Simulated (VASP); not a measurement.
# LiF (Fm-3m) in VASP: a series of runs

The runs below take LiF through single point, relaxation of cell and atoms, with PBEsol.

All numbers are computed with VASP 6.6.1; they aren't measurements. Logs are shortened: lines on timing, memory, paths and dates and some standing lists are left out, and cuts for length are marked.

**1. The cell of the first run**

It takes space group Fm-3m (No. 225, cubic). The conventional cell has a = 4.020 Å, b = 4.020 Å, c = 4.020 Å, α = 90.00°, β = 90.00°, γ = 90.00°. Within 2.7 Å of Li (site symmetry m-3m) lie 6 F at 2.01 Å. Within 2.7 Å of F (site symmetry m-3m) lie 6 Li at 2.01 Å.

**2. Single point, PBEsol**

File INCAR:

```
PREC = Accurate ; ENCUT = 750
EDIFF = 1E-6 ; ISMEAR = 0
SIGMA = 0.1 ; LREAL = False
LASPH = True ; NELM = 120
ALGO = Normal ; ISIF = 2
LWAVE = False ; LCHARG = False
GGA = PS ; NBANDS = 12
GGA_COMPAT = False
```

File KPOINTS:

```
Automatic mesh
0
Gamma
  8 8 8
```

File POSCAR:

```
LiF
1.0
    0.0000000000      2.0100000000      2.0100000000
    2.0100000000      0.0000000000      2.0100000000
    2.0100000000      2.0100000000      0.0000000000
Li F
1 1
Direct
    0.0000000000      0.0000000000      0.0000000000
    0.5000000000      0.5000000000      0.5000000000
```

Potentials or basis: VASP PAW PBE potentials, release 64 (Li_sv, F).

Launch:

```bash
$ cat potpaw_PBE.64/Li_sv/POTCAR potpaw_PBE.64/F/POTCAR > POTCAR
$ mpirun -np 1 vasp_std > vasp.out
```

OUTCAR:

```text
PREC = Accurate
   ENCUT = 750
   EDIFF = 1E-6
   ISMEAR = 0
   LREAL = False
   LASPH = True
   NELM = 120
   ISIF = 2
   GGA = PS

 ion  position               nearest neighbor table
   1  0.000  0.000  0.000-   2 2.01   2 2.01   2 2.01   2 2.01   2 2.01   2 2.01
   2  0.500  0.500  0.500-   1 2.01   1 2.01   1 2.01   1 2.01   1 2.01   1 2.01

  LATTYP: Found a face centered cubic cell.
 ALAT       =     4.0200000000

  Lattice vectors:

 A1 = (   0.0000000000,   2.0100000000,   2.0100000000)
 A2 = (   2.0100000000,   0.0000000000,   2.0100000000)
 A3 = (   2.0100000000,   2.0100000000,   0.0000000000)

Analysis of symmetry for initial positions (statically):
=====================================================================
 Subroutine PRICEL returns:
 Original cell was already a primitive cell.

 Routine SETGRP: Setting up the symmetry group for a
 face centered cubic supercell.

 Subroutine GETGRP returns: Found 48 space group operations
 (whereof 48 operations were pure point group operations)
 out of a pool of 48 trial point group operations.

The static configuration has the point symmetry O_h .

Analysis of symmetry for dynamics (positions and initial velocities):
=====================================================================
 Subroutine PRICEL returns:
 Original cell was already a primitive cell.

 Routine SETGRP: Setting up the symmetry group for a
 face centered cubic supercell.

 Subroutine GETGRP returns: Found 48 space group operations
 (whereof 48 operations were pure point group operations)
 out of a pool of 48 trial point group operations.

The dynamic configuration has the point symmetry O_h .

 Subroutine INISYM returns: Found 48 space group operations
 (whereof 48 operations are pure point group operations),
 and found     1 'primitive' translations

----------------------------------------------------------------------------------------

                                     Primitive cell

  volume of cell :      16.2412

  direct lattice vectors                    reciprocal lattice vectors
     0.000000000  2.010000000  2.010000000    -0.248756219  0.248756219  0.248756219
     2.010000000  0.000000000  2.010000000     0.248756219 -0.248756219  0.248756219
     2.010000000  2.010000000  0.000000000     0.248756219  0.248756219 -0.248756219

  length of vectors
     2.842569260  2.842569260  2.842569260     0.430858410  0.430858410  0.430858410

  position of ions in fractional coordinates (direct lattice)
     0.000000000  0.000000000  0.000000000
[... 89 lines left out ...]
   NELECT =      10.0000    total number of electrons
   NUPDOWN=      -1.0000    fix difference up-down
   EMIN   =  10.00;   EMAX   =-10.00  energy-range for DOS
   EFERMI =   0.00;   METHOD = LEGACY
   ISMEAR =     0;   SIGMA  =   0.10  broadening in eV -4-tet -1-fermi 0-gaus
   EFERMI_NEDOS =   21; number of points for ismear=-14 and -15
   IALGO  =     38    algorithm
   IMIX   =      4    mixing-type and parameters
     AMIX     =   0.40;   BMIX     =  1.00
     AMIX_MAG =   1.60;   BMIX_MAG =  1.00
  volume/ion in A,a.u.               =       8.12        54.80
  Fermi-wavevector in a.u.,A,eV,Ry     =   1.392736  2.631889 26.391402  1.939713
  Thomas-Fermi vector in A             =   2.516450
   LORBIT       =      0    0 simple, 1 ext, 2 COOP (PROOUT), +10 PAW based schemes
   GGA     = PS    functional components
   LHFCALC =     F    Hartree Fock is set to
   AEXX    =    0.0000 exact exchange contribution
   IVDW    =     0    specifies the selected vdW correction
   LEPSILON=     F    determine dielectric tensor
   LRPA    =     F    only Hartree local field effects (RPA)
 non-spin polarized calculation
 Gauss-broadening in eV      SIGMA  =   0.10
  energy-cutoff  :      750.00
  volume of cell :       16.24
 maximum number of plane-waves:       775
 NGX is ok and might be reduce to    28

 number of electron      10.0000003 magnetization

 Free energy of the ion-electron system (eV)
  ---------------------------------------------------
  ext. energy  EPLUGINS =         0.00000000
  ---------------------------------------------------
  free energy    TOTEN  =        -9.85743419 eV

  energy without entropy =       -9.85743419  energy(sigma->0) =       -9.85743419

 E-fermi :  -0.5598     XC(G=0): -10.2327

 val. band max:       -1.0820100295   @ k =   0.0000   0.0000   0.0000
 cond. band min:       7.8775123457   @ k =   0.0000   0.0000   0.0000
 fundamental gap:      8.9595223751
 Fermi energy:        -0.5598242536

 k-point     1 :       0.0000    0.0000    0.0000
  band No.  band energies     occupation
      1     -41.2609      2.00000
      2     -20.9604      2.00000
      3      -1.0820      2.00000
      4      -1.0820      2.00000
      5      -1.0820      2.00000
      6       7.8775      0.00000
      7      22.8294      0.00000
      8      22.8294      0.00000
      9      22.8294      0.00000
     10      23.0937      0.00000
     11      23.0937      0.00000
     12      23.0937      0.00000
[... 331 lines left out ...]
 k-point    24 :      -0.3750    0.2500    0.1250
  band No.  band energies     occupation
      1     -41.1865      2.00000
      2     -20.3919      2.00000
      3      -3.4701      2.00000
      4      -2.3445      2.00000
      5      -1.5748      2.00000
      6      11.2848      0.00000
      7      14.5146      0.00000
      8      17.7842      0.00000
      9      18.0125      0.00000
     10      26.4152      0.00000
     11      27.5220      0.00000
     12      33.0690      0.00000

 [... further k-points ...]

------------------------ aborting loop because EDIFF is reached ----------------------------------------

  FORCE on cell =-STRESS in cart. coord.  units (eV):
  Direction    XX          YY          ZZ          XY          YZ          ZX
  --------------------------------------------------------------------------------------
  -------------------------------------------------------------------------------------
  Total       -0.1053420     -0.1053420     -0.1053420      0.0000000      0.0000000      0.0000000
  in kB      -10.3918807    -10.3918807    -10.3918807      0.0000000      0.0000000      0.0000000
  external PRESSURE =     -10.3918807 kB  Pullay stress =       0.0000000 kB

 VOLUME and BASIS-vectors are now :
 -----------------------------------------------------------------------------
  energy-cutoff  :      750.00
  volume of cell :       16.24
      direct lattice vectors                 reciprocal lattice vectors
     0.000000000  2.010000000  2.010000000    -0.248756219  0.248756219  0.248756219
     2.010000000  0.000000000  2.010000000     0.248756219 -0.248756219  0.248756219
     2.010000000  2.010000000  0.000000000     0.248756219  0.248756219 -0.248756219

 POSITION                                       TOTAL-FORCE (eV/Angst)
 -----------------------------------------------------------------------------------
      0.00000      0.00000      0.00000         0.000000      0.000000      0.000000
      2.01000      2.01000      2.01000        -0.000000     -0.000000     -0.000000
 -----------------------------------------------------------------------------------
    total drift:                                0.000000      0.000000      0.000000

  FREE ENERGIE OF THE ION-ELECTRON SYSTEM (eV)
  ---------------------------------------------------
  free  energy   TOTEN  =        -9.8574341902 eV

  energy  without entropy=       -9.8574341902  energy(sigma->0) =       -9.85743419
```

stdout:

```text
POSCAR found type information on POSCAR LiF
 POSCAR found :  2 types and       2 ions
 scaLAPACK will be used
 -----------------------------------------------------------------------------
|                                                                             |
|                                                                             |
|     You enforced a specific xc type in the INCAR file but a different       |
|     I HOPE YOU KNOW WHAT YOU ARE DOING!                                     |
|                                                                             |
 -----------------------------------------------------------------------------

 LDA part: xc-table for (Slater+PW92), standard interpolation
 POSCAR, INCAR and KPOINTS ok, starting setup
 FFT: planning ... GRIDC
 FFT: planning ... GRID_SOFT
 FFT: planning ... GRID
 WAVECAR not read
 entering main loop
```

Run time: 7.7 s. Hardware: 1 thread of AMD EPYC 7R13 (Zen 3), shared host; peak memory 0.12 GiB.

What came out:

```
Free energy            : -9.8574 eV
Pressure               : -1.0 GPa
Band gap on the k mesh : 8.96 eV
```

Caveat: the PAW data sets were made with another functional, which shifts forces and pressure a little. A k mesh can miss the band edges.

**3. Single point, PBEsol**

This run uses another cell than the first one, of 8.04 Å³/atom.

File INCAR:

```
SYSTEM = LiF
  PREC = Accurate
  ENCUT = 750
  EDIFF = 1E-6
  ISMEAR = 0
  SIGMA = 0.02
  LREAL = .False.
  LASPH = .True.
  NELM = 120
  ALGO = Normal
  ISIF = 2
  LWAVE = .False.
  LCHARG = .True.
  GGA = PS
  LELF = .True.
  LVHAR = .True.
  NBANDS = 12
  GGA_COMPAT = .False.
```

File KPOINTS:

```
regular mesh
0
Gamma
  10 10 10
  0 0 0
```

File POSCAR:

```
LiF
1.0
    0.0000000000      2.0031739681      2.0031739681
    2.0031739681      0.0000000000      2.0031739681
    2.0031739681      2.0031739681      0.0000000000
Li F
1 1
Direct
    0.0000000000      0.0000000000      0.0000000000
    0.5000000000      0.5000000000      0.5000000000
```

Potentials or basis: VASP PAW PBE potentials, release 64 (Li_sv, F).

Launch:

```bash
$ cat potpaw_PBE.64/Li_sv/POTCAR potpaw_PBE.64/F/POTCAR > POTCAR
$ mpirun -np 1 vasp_std > vasp.out
```

Wall time 12 s (1 thread of AMD EPYC 7R13 (Zen 3), shared host); peak memory 0.12 GiB.

Results (log left out):

* Free energy: -9.8577 eV
* Pressure: -0.3 GPa
* Band gap on the k mesh: 9.05 eV

Levels at points of the mesh, in eV from the valence-band top:
| k point | band 1 | band 2 | band 3 | band 4 | band 5 | band 6 | band 7 | band 8 | band 9 | band 10 |
| --- | --- | --- | --- | --- | --- | --- | --- | --- | --- | --- |
| (0.00, 0.00, 0.00) | -40.16 | -19.91 | 0.00 | 0.00 | 0.00 | 9.05 | 24.04 | 24.04 | 24.04 | 24.28 |
| (0.50, 0.00, 0.00) | -40.09 | -19.45 | -2.61 | -0.24 | -0.24 | 10.66 | 16.73 | 18.88 | 18.88 | 30.46 |
| (0.50, 0.50, 0.00) | -40.07 | -19.17 | -3.13 | -1.04 | -1.04 | 14.78 | 16.27 | 17.51 | 20.27 | 20.27 |

Caveat: the PAW data sets were made with another functional, which shifts forces and pressure a little.

[end of part 1 of 2]
